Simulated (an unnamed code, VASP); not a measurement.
C in VASP and in the unnamed code

INCAR

```
ALGO = Normal ; EDIFF = 1E-6
ENCUT = 600 ; GGA = CA
GGA_COMPAT = False ; ISIF = 2
ISMEAR = 0 ; LASPH = True
LCHARG = True ; LELF = True
LREAL = False ; LVHAR = True
LWAVE = False ; NBANDS = 11
NELM = 120 ; PREC = Accurate
SIGMA = 0.02
```

KPOINTS

```
k-points
0
Gamma
  12 12 12
```

POSCAR

```
C
1.0
    0.0000000000      1.7657234630      1.7657234630
    1.7657234630      0.0000000000      1.7657234630
    1.7657234630      1.7657234630      0.0000000000
C
2
Direct
    0.0000000000      0.0000000000      0.0000000000
    0.2500000000      0.2500000000      0.2500000000
```

Input for the unnamed code:

```yaml
crystal:
  lattice:
    - [0.0, 1.765723463, 1.765723463]
    - [1.765723463, 0.0, 1.765723463]
    - [1.765723463, 1.765723463, 0.0]
  atoms:
    - { symbol: C, position: [0.0, 0.0, 0.0] }
    - { symbol: C, position: [0.25, 0.25, 0.25] }
basis:
  ecutwfc: 420
kpoints:
  mp_grid: { grid: [12, 12, 12] }
  band_path:
    path:
      - [[0.0, 0.0, 0.0], [0.5, 0.0, 0.5], [0.625, 0.25, 0.625]]
      - [[0.375, 0.375, 0.75], [0.0, 0.0, 0.0], [0.5, 0.5, 0.5], [0.5, 0.25, 0.75], [0.5, 0.0, 0.5]]
    npoints: 10
hamiltonian:
  xc: lda
  pseudopotentials: { kind: paw, paw: { folder: soft_1 } }
scf:
  occupations: { method: gaussian, width: 0.02 }
  n_extra_bands: 7
output:
  forces: true
  stress: true
  eigenvalues: true
```

Alike in both runs: task single point; functional LDA; k mesh 12 × 12 × 12; occupations gaussian, width 0.02 eV; no spin polarisation.

```csv
,VASP,unnamed code
version,VASP 6.6.1,unnamed code
potentials or method,"VASP PAW LDA potentials, release 64 (C), cutoff 600 eV","scalar-relativistic, plane waves, PAW"
valence electrons in the cell,8,8
```

```csv
,VASP,unnamed code,unnamed code less VASP
gap on the k mesh at the Fermi level (eV),4.20,4.20,+0.004
least direct gap on the mesh (eV),5.63,5.62,-0.004
pressure (GPa),0.9,0.0,-0.95
```

LDA's correlation is that of Perdew and Zunger in VASP and of Perdew and Wang (1992) in the unnamed code.

How long it took:

|  | VASP | unnamed code |
| --- | --- | --- |
| wall time | not given | 0.3 s |
| run on | 1 core | 4 threads |
| processor | AMD EPYC 9R45 (Zen 5) | Intel Xeon 6975P-C (Granite Rapids) |
| launch command | `mpirun -np 1 vasp_std > vasp.out` | `dft run input.yaml --threads 4 --pin off --max-ram 10240MiB --backend cpu --events-out ev --progress --plain --runs-dir out` |

Each run was timed once on a host shared with other jobs, which can slow it. A time includes anything else that the run computed. The unnamed code was a development build. These times show the scale of the cost.
